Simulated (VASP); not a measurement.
# Fe (Im-3m) in VASP: further runs

Runs on Fe. Level: PBE. Tasks: single point.

Everything below comes from runs of VASP 6.6.1. Logs are shortened: lines on timing, memory, paths and dates and some standing lists are left out, and cuts for length are marked.

## (1) The cell of the first run

The structure is cubic, space group Im-3m (No. 229). The conventional cell has a = 2.762 Å, b = 2.762 Å, c = 2.762 Å, α = 90.00°, β = 90.00°, γ = 90.00°. Fe (site symmetry m-3m) has 14 Fe at 2.39 to 2.76 Å within 3.2 Å.

## (2) Single point, PBE

The input, INCAR:

```
SYSTEM = Fe
  PREC = Accurate
  ENCUT = 520
  EDIFF = 1E-7
  ISMEAR = 1
  SIGMA = 0.2
  LREAL = .False.
  LASPH = .True.
  NELM = 60
  ALGO = Normal
  ISIF = 2
  LWAVE = .False.
  LCHARG = .False.
  GGA = PE
  NBANDS = 10
```

The input, KPOINTS:

```
Automatic mesh
0
Gamma
  16 16 16
  0 0 0
```

The input, POSCAR:

```
Fe
1.0
   -1.3807996972      1.3807996972      1.3807996972
    1.3807996972     -1.3807996972      1.3807996972
    1.3807996972      1.3807996972     -1.3807996972
Fe
1
Direct
    0.0000000000      0.0000000000      0.0000000000
```

Potentials or basis: VASP PAW PBE potentials, release 64 (Fe).

Command:

```console
> cat potpaw_PBE.64/Fe/POTCAR > POTCAR
> mpirun -np 1 vasp_std > vasp.out
```

OUTCAR:

```text
SYSTEM = Fe
   PREC = Accurate
   ENCUT = 520
   EDIFF = 1E-7
   ISMEAR = 1
   LREAL = .False.
   LASPH = .True.
   NELM = 60
   ISIF = 2
   GGA = PE

 ion  position               nearest neighbor table
   1  0.000  0.000  0.000-

  LATTYP: Found a body centered cubic cell.
 ALAT       =     2.7615993944

  Lattice vectors:

 A1 = (  -1.3807996972,   1.3807996972,   1.3807996972)
 A2 = (   1.3807996972,  -1.3807996972,   1.3807996972)
 A3 = (   1.3807996972,   1.3807996972,  -1.3807996972)

Analysis of symmetry for initial positions (statically):
=====================================================================
 Subroutine PRICEL returns:
 Original cell was already a primitive cell.

 Routine SETGRP: Setting up the symmetry group for a
 body centered cubic supercell.

 Subroutine GETGRP returns: Found 48 space group operations
 (whereof 48 operations were pure point group operations)
 out of a pool of 48 trial point group operations.

The static configuration has the point symmetry O_h .

Analysis of symmetry for dynamics (positions and initial velocities):
=====================================================================
 Subroutine PRICEL returns:
 Original cell was already a primitive cell.

 Routine SETGRP: Setting up the symmetry group for a
 body centered cubic supercell.

 Subroutine GETGRP returns: Found 48 space group operations
 (whereof 48 operations were pure point group operations)
 out of a pool of 48 trial point group operations.

The dynamic configuration has the point symmetry O_h .

 Subroutine INISYM returns: Found 48 space group operations
 (whereof 48 operations are pure point group operations),
 and found     1 'primitive' translations

----------------------------------------------------------------------------------------

                                     Primitive cell

  volume of cell :      10.5306

  direct lattice vectors                    reciprocal lattice vectors
    -1.380799697  1.380799697  1.380799697     0.000000000  0.362109002  0.362109002
     1.380799697 -1.380799697  1.380799697     0.362109002  0.000000000  0.362109002
     1.380799697  1.380799697 -1.380799697     0.362109002  0.362109002  0.000000000

  length of vectors
     2.391615231  2.391615231  2.391615231     0.512099461  0.512099461  0.512099461

  position of ions in fractional coordinates (direct lattice)
     0.000000000  0.000000000  0.000000000

[... 79 lines left out ...]
   IBRION =     -1    ionic relax: 0-MD 1-quasi-New 2-CG
   NFREE  =      0    steps in history (QN), initial steepest desc. (CG)
   ISIF   =      2    stress and relaxation
   ISYM   =      2    0-nonsym 1-usesym 2-fastsym
   POTIM  = 0.5000    time-step for ionic-motion
   TEBEG  =    0.0;   TEEND  =   0.0 temperature during run
   PSTRESS=    0.0 pullay stress
   NELECT =       8.0000    total number of electrons
   NUPDOWN=      -1.0000    fix difference up-down
   EMIN   =  10.00;   EMAX   =-10.00  energy-range for DOS
   EFERMI =   0.00;   METHOD = LEGACY
   ISMEAR =     1;   SIGMA  =   0.20  broadening in eV -4-tet -1-fermi 0-gaus
   EFERMI_NEDOS =   21; number of points for ismear=-14 and -15
   IALGO  =     38    algorithm
   IMIX   =      4    mixing-type and parameters
     AMIX     =   0.40;   BMIX     =  1.00
     AMIX_MAG =   1.60;   BMIX_MAG =  1.00
  volume/ion in A,a.u.               =      10.53        71.06
  Fermi-wavevector in a.u.,A,eV,Ry     =   1.493783  2.822840 30.359868  2.231387
  Thomas-Fermi vector in A             =   2.606139
   LORBIT       =      0    0 simple, 1 ext, 2 COOP (PROOUT), +10 PAW based schemes
   GGA     = PE    functional components
   LHFCALC =     F    Hartree Fock is set to
   AEXX    =    0.0000 exact exchange contribution
   IVDW    =     0    specifies the selected vdW correction
   LEPSILON=     F    determine dielectric tensor
   LRPA    =     F    only Hartree local field effects (RPA)
 non-spin polarized calculation
 Methfessel and Paxton  Order N= 1 SIGMA  =   0.20
  energy-cutoff  :      520.00
  volume of cell :       10.53
 maximum number of plane-waves:       321
 NGX is ok and might be reduce to    18
   NGX =  9   NGY =  9   NGZ =  9

 number of electron       7.9999996 magnetization

 Free energy of the ion-electron system (eV)
  ---------------------------------------------------
  ext. energy  EPLUGINS =         0.00000000
  ---------------------------------------------------
  free energy    TOTEN  =        -7.76284939 eV

  energy without entropy =       -7.76165787  energy(sigma->0) =       -7.76245222

 E-fermi :   6.6958     XC(G=0): -13.5956

 val. band max:        6.6935847606   @ k =   0.3125   0.1875   0.0625
 cond. band min:       6.6978956957   @ k =   0.1250   0.0625  -0.0000
 fundamental gap:      0.0043109351
 Fermi energy:         6.6957745522

 k-point     1 :       0.0000    0.0000    0.0000
  band No.  band energies     occupation
      1      -2.1796      2.00000
      2       4.9077      2.00000
      3       4.9077      2.00000
      4       4.9077      2.00000
      5       6.6398      1.45402
      6       6.6398      1.45401
      7      32.3106      0.00000
      8      32.3106      0.00000
      9      32.3106      0.00000
     10      38.0647      0.00000
[... 287 lines left out ...]
 k-point    24 :       0.2500    0.1875   -0.0000
  band No.  band energies     occupation
      1       2.2318      2.00000
      2       3.8336      2.00000
      3       4.3107      2.00000
      4       6.3634      2.04047
      5       6.9756     -0.06360
      6       8.5503     -0.00000
      7      19.8854      0.00000
      8      22.0159      0.00000
      9      28.3071      0.00000
     10      33.7186      0.00000

 [... further k-points ...]

------------------------ aborting loop because EDIFF is reached ----------------------------------------

  FORCE on cell =-STRESS in cart. coord.  units (eV):
  Direction    XX          YY          ZZ          XY          YZ          ZX
  --------------------------------------------------------------------------------------
  -------------------------------------------------------------------------------------
  Total       -0.1086170     -0.1086170     -0.1086170      0.0000000      0.0000000     -0.0000000
  in kB      -16.5255595    -16.5255595    -16.5255595      0.0000000      0.0000000     -0.0000000
  external PRESSURE =     -16.5255595 kB  Pullay stress =       0.0000000 kB

 VOLUME and BASIS-vectors are now :
 -----------------------------------------------------------------------------
  energy-cutoff  :      520.00
  volume of cell :       10.53
      direct lattice vectors                 reciprocal lattice vectors
    -1.380799697  1.380799697  1.380799697     0.000000000  0.362109002  0.362109002
     1.380799697 -1.380799697  1.380799697     0.362109002  0.000000000  0.362109002
     1.380799697  1.380799697 -1.380799697     0.362109002  0.362109002  0.000000000

 POSITION                                       TOTAL-FORCE (eV/Angst)
 -----------------------------------------------------------------------------------
      0.00000      0.00000      0.00000         0.000000      0.000000      0.000000
 -----------------------------------------------------------------------------------
    total drift:                                0.000000      0.000000      0.000000

  FREE ENERGIE OF THE ION-ELECTRON SYSTEM (eV)
  ---------------------------------------------------
  free  energy   TOTEN  =        -7.7628493901 eV

  energy  without entropy=       -7.7616578706  energy(sigma->0) =       -7.76245222
```

OSZICAR:

```text
N       E                     dE             d eps       ncg     rms          rms(c)
DAV:   1     0.159983918461E+02    0.15998E+02   -0.43608E+03  3084   0.105E+03
DAV:   2    -0.873688519162E+01   -0.24735E+02   -0.23543E+02  2932   0.130E+02
DAV:   3    -0.922584470721E+01   -0.48896E+00   -0.48472E+00  3210   0.228E+01
DAV:   4    -0.922794325062E+01   -0.20985E-02   -0.20981E-02  3124   0.138E+00
DAV:   5    -0.922795778880E+01   -0.14538E-04   -0.14537E-04  3150   0.112E-01    0.119E+01
DAV:   6    -0.787417570296E+01    0.13538E+01   -0.11577E+01  3116   0.531E+01    0.203E+00
DAV:   7    -0.778106029293E+01    0.93115E-01   -0.62311E-01  3180   0.118E+01    0.937E-01
DAV:   8    -0.776613426800E+01    0.14926E-01   -0.13812E-02  4330   0.117E+00    0.331E-01
DAV:   9    -0.776284688863E+01    0.32874E-02   -0.17760E-03  3496   0.337E-01    0.577E-02
DAV:  10    -0.776285719940E+01   -0.10311E-04   -0.61028E-06  3234   0.281E-02    0.301E-02
DAV:  11    -0.776284932944E+01    0.78700E-05   -0.52740E-07  3038   0.587E-03    0.126E-03
DAV:  12    -0.776284939006E+01   -0.60627E-07   -0.34314E-09  1612   0.877E-04
   1 F= -.77628494E+01 E0= -.77624522E+01  d E =-.119152E-02
```

stdout:

```text
POSCAR found type information on POSCAR Fe
 POSCAR found :  1 types and       1 ions
 scaLAPACK will be used
 LDA part: xc-table for (Slater+PW92), standard interpolation
 POSCAR, INCAR and KPOINTS ok, starting setup
 FFT: planning ... GRIDC
 FFT: planning ... GRID_SOFT
 FFT: planning ... GRID
 WAVECAR not read
 entering main loop
```

Run time: 7.9 s. Hardware: 1 thread of Intel Xeon Platinum 8488C (Sapphire Rapids), shared host; peak memory 0.12 GiB.

What came out:

```yaml
Free_energy: -7.7628 eV
Pressure: -1.7 GPa
Band_gap_on_the_k_mesh: zero (band 4 reaches 7.71 eV, above the bottom of band 5 at 5.69 eV)
```

Levels at points of the mesh, in eV from the Fermi level:
```tsv
k point	band 1	band 2	band 3	band 4	band 5	band 6	band 7	band 8	band 9
(0.00, 0.00, 0.00)	-8.88	-1.79	-1.79	-1.79	-0.06	-0.06	25.61	25.61	25.61
(0.50, 0.00, 0.00)	-4.89	-3.08	-0.08	0.19	0.49	1.34	8.52	18.97	21.65
(0.50, 0.50, 0.50)	-4.64	-4.64	1.02	1.02	1.02	10.55	10.55	10.55	16.79
```

Caveat: the run has no spin polarisation. Spin polarisation is off, so any magnetic state and its effect on volume and gap are missing.

## (3) Single point, PBE

The input, INCAR:

```
ALGO     = Normal         # electronic algorithm
EDIFF    = 1E-6           # SCF threshold, eV
ENCUT    = 520            # plane-wave cutoff, eV
GGA      = PE             # functional
ISIF     = 2              # what is computed and relaxed
ISMEAR   = 1              # smearing method
LASPH    = T              # aspherical terms in the spheres
LCHARG   = T              # write CHGCAR
LELF     = T              # ELF
LREAL    = F              # projectors in reciprocal space
LVHAR    = T            
LWAVE    = F              # write WAVECAR
NBANDS   = 10             # bands
NELM     = 100            # most SCF steps
PREC     = Accurate       # precision mode
SIGMA    = 0.3            # smearing width, eV
```

The input, KPOINTS:

```
k-points
0
Gamma
  16 16 16
```

POSCAR is that of step 2.

Potentials or basis: VASP PAW PBE potentials, release 64 (Fe).

Command:

```console
> cat potpaw_PBE.64/Fe/POTCAR > POTCAR
> mpirun -np 1 vasp_std > vasp.out
```

OUTCAR:

```text
EDIFF = 1E-6
   ENCUT = 520
   GGA = PE
   ISIF = 2
   ISMEAR = 1
   LASPH = T
   LREAL = F
   NELM = 100
   PREC = Accurate

 ion  position               nearest neighbor table
   1  0.000  0.000  0.000-

  LATTYP: Found a body centered cubic cell.
 ALAT       =     2.7615993944

  Lattice vectors:

 A1 = (  -1.3807996972,   1.3807996972,   1.3807996972)
 A2 = (   1.3807996972,  -1.3807996972,   1.3807996972)
 A3 = (   1.3807996972,   1.3807996972,  -1.3807996972)

Analysis of symmetry for initial positions (statically):
[... 490 lines left out ...]

 [... further k-points ...]

------------------------ aborting loop because EDIFF is reached ----------------------------------------

  FORCE on cell =-STRESS in cart. coord.  units (eV):
  Direction    XX          YY          ZZ          XY          YZ          ZX
  --------------------------------------------------------------------------------------
  -------------------------------------------------------------------------------------
  Total       -0.0957209     -0.0957209     -0.0957209      0.0000000     -0.0000000      0.0000000
  in kB      -14.5634912    -14.5634912    -14.5634912      0.0000000     -0.0000000      0.0000000
  external PRESSURE =     -14.5634912 kB  Pullay stress =       0.0000000 kB

 VOLUME and BASIS-vectors are now :
 -----------------------------------------------------------------------------
  energy-cutoff  :      520.00
  volume of cell :       10.53
      direct lattice vectors                 reciprocal lattice vectors
    -1.380799697  1.380799697  1.380799697     0.000000000  0.362109002  0.362109002
     1.380799697 -1.380799697  1.380799697     0.362109002  0.000000000  0.362109002
     1.380799697  1.380799697 -1.380799697     0.362109002  0.362109002  0.000000000

 POSITION                                       TOTAL-FORCE (eV/Angst)
 -----------------------------------------------------------------------------------
      0.00000      0.00000      0.00000        -0.000000      0.000000     -0.000000
 -----------------------------------------------------------------------------------
    total drift:                                0.000000      0.000000      0.000000

  FREE ENERGIE OF THE ION-ELECTRON SYSTEM (eV)
  ---------------------------------------------------
  free  energy   TOTEN  =        -7.7649373634 eV

  energy  without entropy=       -7.7535930877  energy(sigma->0) =       -7.76115594
```

OSZICAR:

```text
N       E                     dE             d eps       ncg     rms          rms(c)
DAV:   1     0.159962778672E+02    0.15996E+02   -0.43608E+03  3084   0.105E+03
DAV:   2    -0.873711619832E+01   -0.24733E+02   -0.23549E+02  2932   0.130E+02
DAV:   3    -0.922604073927E+01   -0.48892E+00   -0.48446E+00  3210   0.228E+01
DAV:   4    -0.922813510808E+01   -0.20944E-02   -0.20940E-02  3124   0.138E+00
DAV:   5    -0.922814962845E+01   -0.14520E-04   -0.14521E-04  3150   0.112E-01    0.119E+01
DAV:   6    -0.787668403113E+01    0.13515E+01   -0.11572E+01  3116   0.531E+01    0.205E+00
DAV:   7    -0.778327679878E+01    0.93407E-01   -0.62651E-01  3180   0.119E+01    0.941E-01
DAV:   8    -0.776824938255E+01    0.15027E-01   -0.14017E-02  4330   0.118E+00    0.332E-01
DAV:   9    -0.776493436381E+01    0.33150E-02   -0.17820E-03  3486   0.336E-01    0.579E-02
DAV:  10    -0.776494437436E+01   -0.10011E-04   -0.60810E-06  3226   0.281E-02    0.293E-02
DAV:  11    -0.776493729121E+01    0.70832E-05   -0.37458E-07  1692   0.544E-03    0.135E-03
DAV:  12    -0.776493736340E+01   -0.72194E-07   -0.13763E-08  1516   0.164E-03
   1 F= -.77649374E+01 E0= -.77611559E+01  d E =-.113443E-01
```

It took 8 s on 1 thread of Intel Xeon Platinum 8488C (Sapphire Rapids), shared host; peak memory 0.13 GiB.

What came out:

| Property | Result |
| --- | --- |
| Free energy | -7.7649 eV |
| Pressure | -1.5 GPa |
| Band gap on the k mesh | zero (band 4 reaches 7.72 eV, above the bottom of band 5 at 5.69 eV) |

Caveat: the run has no spin polarisation.

## (4) Single point, PBE

The input, INCAR:

```
SYSTEM = Fe
ALGO     = Normal         ! electronic algorithm
EDIFF    = 1E-6           ! SCF threshold, eV
ENCUT    = 520            ! plane-wave cutoff, eV
GGA      = PE             ! functional
ISIF     = 2              ! what is computed and relaxed
ISMEAR   = 1              ! smearing method
LASPH    = .True.         ! aspherical terms in the spheres
LCHARG   = .False.        ! write CHGCAR
LREAL    = .False.        ! projectors in reciprocal space
LWAVE    = .False.        ! write WAVECAR
NBANDS   = 10             ! bands
NELM     = 80             ! most SCF steps
PREC     = Accurate       ! precision mode
SIGMA    = 0.6            ! smearing width, eV
```

The input, KPOINTS:

```
k-points
0
Gamma
  16 16 16
  0 0 0
```

POSCAR is that of step 3.

Command:

```console
> cat potpaw_PBE.64/Fe/POTCAR > POTCAR
> mpirun -np 1 vasp_std > vasp.out
```

Run time: 7.8 s. Hardware: 1 thread of Intel Xeon Platinum 8488C (Sapphire Rapids), shared host; peak memory 0.13 GiB.

It converged, with:

| Item | Value |
| --- | --- |
| Free energy | -7.7935 eV |
| Pressure | -0.2 GPa |
| Band gap on the k mesh | zero (band 4 reaches 7.73 eV, above the bottom of band 5 at 5.70 eV) |

Levels at points of the mesh, in eV from the Fermi level:
```csv
k point,band 1,band 2,band 3,band 4,band 5,band 6,band 7,band 8
"(0.00, 0.00, 0.00)",-8.87,-1.77,-1.77,-1.77,-0.03,-0.03,25.62,25.62
"(0.50, 0.00, 0.00)",-4.87,-3.06,-0.05,0.22,0.50,1.36,8.54,18.98
"(0.50, 0.50, 0.50)",-4.62,-4.62,1.04,1.04,1.04,10.56,10.56,10.56
```

Caveat: the run has no spin polarisation.

## (5) Single point, PBE

The input, INCAR:

```
PREC     = Accurate       # precision mode
ENCUT    = 520            # plane-wave cutoff, eV
EDIFF    = 1E-6           # SCF threshold, eV
ISMEAR   = 1              # smearing method
SIGMA    = 1.0            # smearing width, eV
LREAL    = F              # projectors in reciprocal space
LASPH    = T              # aspherical terms in the spheres
NELM     = 100            # most SCF steps
ALGO     = Normal         # electronic algorithm
ISIF     = 2              # what is computed and relaxed
LWAVE    = F              # write WAVECAR
LCHARG   = T              # write CHGCAR
GGA      = PE             # functional
LELF     = T              # ELF
LVHAR    = T            
NBANDS   = 10             # bands
```

The input, KPOINTS:

```
regular mesh
0
Gamma
  16 16 16
```

POSCAR is that of step 4.

Command:

```console
> cat potpaw_PBE.64/Fe/POTCAR > POTCAR
> mpirun -np 1 vasp_std > vasp.out
```

Run time: 7.9 s. Hardware: 1 thread of Intel Xeon Platinum 8559C (Emerald Rapids), shared host; peak memory 0.13 GiB.

Results (log left out):

```
Free energy            : -7.8795 eV
Pressure               : 2.0 GPa
Band gap on the k mesh : zero (band 4 reaches 7.74 eV, above the bottom of band 5 at 5.72 eV)
```

Levels at points of the mesh, in eV from the Fermi level:
```
           k point  band 1  band 2  band 3  band 4  band 5  band 6  band 7  band 8
(0.00, 0.00, 0.00)   -8.86   -1.76   -1.76   -1.76   -0.02   -0.02   25.62   25.62
(0.50, 0.00, 0.00)   -4.86   -3.05   -0.04    0.23    0.50    1.37    8.55   18.98
(0.50, 0.50, 0.50)   -4.61   -4.61    1.06    1.06    1.06   10.56   10.56   10.56
```

Caveat: the run has no spin polarisation. Spin polarisation is off, so any magnetic state and its effect on volume and gap are missing.

## (6) Summary

```tsv
smearing	gap on the mesh (eV)	pressure (GPa)
methfessel-paxton 0.2 eV	none	-1.7
methfessel-paxton 0.3 eV	none	-1.5
methfessel-paxton 0.6 eV	none	-0.2
methfessel-paxton 1 eV	none	2.0
```

Alike in all rows: task single point; level PBE; potentials or basis VASP PAW PBE potentials, release 64 (Fe); no spin polarisation; cell as given; k mesh 16 × 16 × 16; cutoff (eV) 520.

Every run on the cell as given and a fine mesh finds a metal.

Caveats: the run has no spin polarisation.

Total energies depend on the potentials used, so only differences within one code and one set of settings carry meaning.
